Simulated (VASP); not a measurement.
# NbAl2B3 (P6/mmm) in VASP: notebook, part 2 of 2

VASP 6.6.1. Earlier steps stand in the parts before.

**4. Relaxation of cell and atoms, PBE**

This run uses another cell than the first one, of 14.71 Å³/atom.

Input file INCAR:

```
PREC = Accurate ; ENCUT = 600
EDIFF = 1E-6 ; ISMEAR = 0
SIGMA = 0.1 ; LREAL = F
LASPH = T ; NELM = 60
ALGO = Normal ; ISIF = 3
LWAVE = F ; LCHARG = F
GGA = PE ; IBRION = 2
NSW = 100 ; EDIFFG = -0.01
```

Input file KPOINTS:

```
Automatic mesh
0
Gamma
  12 12 8
```

Input file POSCAR:

```
NbAl2B3
1.0
    4.8192595442      0.0000000000      0.0000000000
   -2.4096297721      4.1736011927      0.0000000000
    0.0000000000      0.0000000000      4.3891368075
Al Nb B
2 1 3
Direct
    0.3333333333      0.6666666667      0.5000000000
    0.6666666667      0.3333333333      0.5000000000
    0.0000000000      0.0000000000      0.5000000000
    0.3333333333      0.6666666667      0.0000000000
    0.6666666667      0.3333333333      0.0000000000
    0.0000000000      0.0000000000      0.0000000000
```

Potentials or basis: VASP PAW PBE potentials, release 64 (Al, Nb_sv, B).

Launch:

```sh
$ cat potpaw_PBE.64/Al/POTCAR potpaw_PBE.64/Nb_sv/POTCAR potpaw_PBE.64/B/POTCAR > POTCAR
$ mpirun -np 1 vasp_std > vasp.out
```

OUTCAR:

```text
PREC = Accurate
   ENCUT = 600
   EDIFF = 1E-6
   ISMEAR = 0
   LREAL = F
   LASPH = T
   NELM = 60
   ISIF = 3
   GGA = PE
   IBRION = 2
   NSW = 100
   EDIFFG = -0.01

 ion  position               nearest neighbor table
   1  0.333  0.667  0.500-   4 2.19   4 2.19   2 2.78   3 2.78   2 2.78   3 2.78   3 2.78   2 2.78

   2  0.667  0.333  0.500-   5 2.19   5 2.19   1 2.78   3 2.78   1 2.78   3 2.78   3 2.78   1 2.78

   3  0.000  0.000  0.500-   6 2.19   6 2.19   1 2.78   2 2.78   1 2.78   2 2.78   2 2.78   1 2.78

   4  0.333  0.667  0.000-   1 2.19   1 2.19
   5  0.667  0.333  0.000-   2 2.19   2 2.19
   6  0.000  0.000  0.000-   3 2.19   3 2.19

  LATTYP: Found a hexagonal cell.
 ALAT       =     4.8192595442
 C/A-ratio  =     0.9107492069

[... 395 lines left out ...]
  ---------------------------------------------------
  free energy    TOTEN  =       -29.00971187 eV

  energy without entropy =      -28.98745820  energy(sigma->0) =      -28.99858503

 E-fermi :   6.1390     XC(G=0): -10.5445

 val. band max:        6.1359528739   @ k =   0.3333   0.2500   0.1250
 cond. band min:       6.1577142532   @ k =   0.4167   0.1667   0.3750
 fundamental gap:      0.0217613794
 Fermi energy:         6.1389968047

 k-point     1 :       0.0000    0.0000    0.0000
  band No.  band energies     occupation
      1     -48.4277      2.00000
      2     -24.6596      2.00000
      3     -24.5235      2.00000
      4     -24.5235      2.00000
      5      -4.1523      2.00000
      6       0.5649      2.00000
[... 481 lines left out ...]
      5      -3.1586      2.00000
      6      -0.7734      2.00000
[... 10 lines left out ...]
     17       7.3222      0.00000
     18       7.8560      0.00000

 [... further k-points ...]

------------------------ aborting loop because EDIFF is reached ----------------------------------------

  FORCE on cell =-STRESS in cart. coord.  units (eV):
  Direction    XX          YY          ZZ          XY          YZ          ZX
  --------------------------------------------------------------------------------------
  -------------------------------------------------------------------------------------
  Total        0.0042197      0.0042197     -0.0029549      0.0000000      0.0000000      0.0000000
  in kB        0.0773931      0.0773931     -0.0541964      0.0000000      0.0000000      0.0000000
  external PRESSURE =       0.0335299 kB  Pullay stress =       0.0000000 kB
[... 21 lines left out ...]
  FREE ENERGIE OF THE ION-ELECTRON SYSTEM (eV)
  ---------------------------------------------------
  free  energy   TOTEN  =       -29.0097118659 eV

  energy  without entropy=      -28.9874582033  energy(sigma->0) =      -28.99858503

 reached required accuracy - stopping structural energy minimisation
```

OSZICAR:

```text
N       E                     dE             d eps       ncg     rms          rms(c)
DAV:   1     0.172998097592E+03    0.17300E+03   -0.14710E+04  3420   0.158E+03
DAV:   2    -0.150828036193E+02   -0.18808E+03   -0.18481E+03  4446   0.409E+02
DAV:   3    -0.296090787232E+02   -0.14526E+02   -0.14054E+02  6632   0.778E+01
[... 53 lines left out ...]
DAV:   3    -0.290097390129E+02    0.50150E-03   -0.27669E-03  5706   0.266E-01    0.448E-02
DAV:   4    -0.290097061541E+02    0.32859E-04   -0.24499E-04  5790   0.129E-01    0.194E-02
DAV:   5    -0.290097095918E+02   -0.34377E-05   -0.17337E-05  4536   0.299E-02    0.115E-02
DAV:   6    -0.290097118691E+02   -0.22773E-05   -0.86009E-06  5452   0.164E-02    0.895E-03
DAV:   7    -0.290097118659E+02    0.31914E-08   -0.47336E-06  5024   0.148E-02
   6 F= -.29009712E+02 E0= -.28998585E+02  d E =-.181480E-03
```

It took 20 min on 1 thread of Intel Xeon 8259CL, shared host; peak memory 0.39 GiB.

Results:

```
Free energy                           : -29.0097 eV
Relaxed volume                        : 14.56 Å³/atom
Relaxed cell                          : a = 4.778 Å, b = 4.778 Å, c = 4.418 Å, α = 90.00°, β = 90.00°, γ = 120.00°
Space group after relaxing (to 0.1 Å) : P6/mmm (No. 191)
Energy gained by relaxing             : 1.1 meV/atom
Ionic steps                           : 6
Pressure after relaxing               : 0.0 GPa
Band gap on the k mesh                : zero (bands 14 and 15 overlap by 1.12 eV)
```

The path:
| step | energy change (eV) | largest force (eV/Å) | pressure (GPa) | volume (Å³) |
| --- | --- | --- | --- | --- |
| 1 | 0.0000 | 0.0000 | -0.33 | 88.28 |
| 2 | -0.0051 | 0.0000 | -0.29 | 87.89 |
| 3 | -0.0064 | 0.0000 | -0.25 | 87.59 |
| 4 | -0.0064 | 0.0000 | -0.26 | 87.58 |
| 5 | -0.0064 | 0.0000 | 0.18 | 87.19 |
| 6 | -0.0065 | 0.0000 | 0.00 | 87.36 |

Final structure:
```cif
data_structure
_symmetry_space_group_name_H-M 'P 1'
_symmetry_Int_Tables_number 1
_cell_length_a 4.7780
_cell_length_b 4.7780
_cell_length_c 4.4185
_cell_angle_alpha 90.000
_cell_angle_beta 90.000
_cell_angle_gamma 120.000
_cell_volume 87.36
loop_
_atom_site_label
_atom_site_type_symbol
_atom_site_fract_x
_atom_site_fract_y
_atom_site_fract_z
_atom_site_occupancy
Al1 Al 0.33333 0.66667 0.50000 1
Al2 Al 0.66667 0.33333 0.50000 1
Nb1 Nb 0.00000 0.00000 0.50000 1
B1 B 0.33333 0.66667 0.00000 1
B2 B 0.66667 0.33333 0.00000 1
B3 B 0.00000 0.00000 0.00000 1
```

**5. Overview**

```csv
task,cell,k mesh,cutoff (eV),gap on the mesh (eV),pressure (GPa),relaxed volume (Å³/atom)
relaxation of cell and atoms,"relaxed from a = 3.677, b = 3.677, c = 6.103 Å, angles 90.0, 90.0, 120.0°, 6 atoms",6 × 6 × 4,600,none,0.1,14.65
single point,"a = 4.781, b = 4.781, c = 4.418 Å, angles 90.0, 90.0, 120.0°, 6 atoms",12 × 12 × 8,520,none,-0.1,-
relaxation of cell and atoms,"relaxed from a = 4.819, b = 4.819, c = 4.389 Å, angles 90.0, 90.0, 120.0°, 6 atoms",12 × 12 × 8,600,none,0.0,14.56
```

Alike in all rows: level PBE; potentials or basis VASP PAW PBE potentials, release 64 (Al, Nb_sv, B); no spin polarisation; smearing gaussian 0.1 eV.

Caveats: the volume moved by over 15 % at a fixed basis, so the end points are rough (at least some runs).

Total energies depend on the potentials used, so only differences within one code and one set of settings carry meaning.

The gap in the log of VASP goes by the Fermi energy; the results here count the filled bands.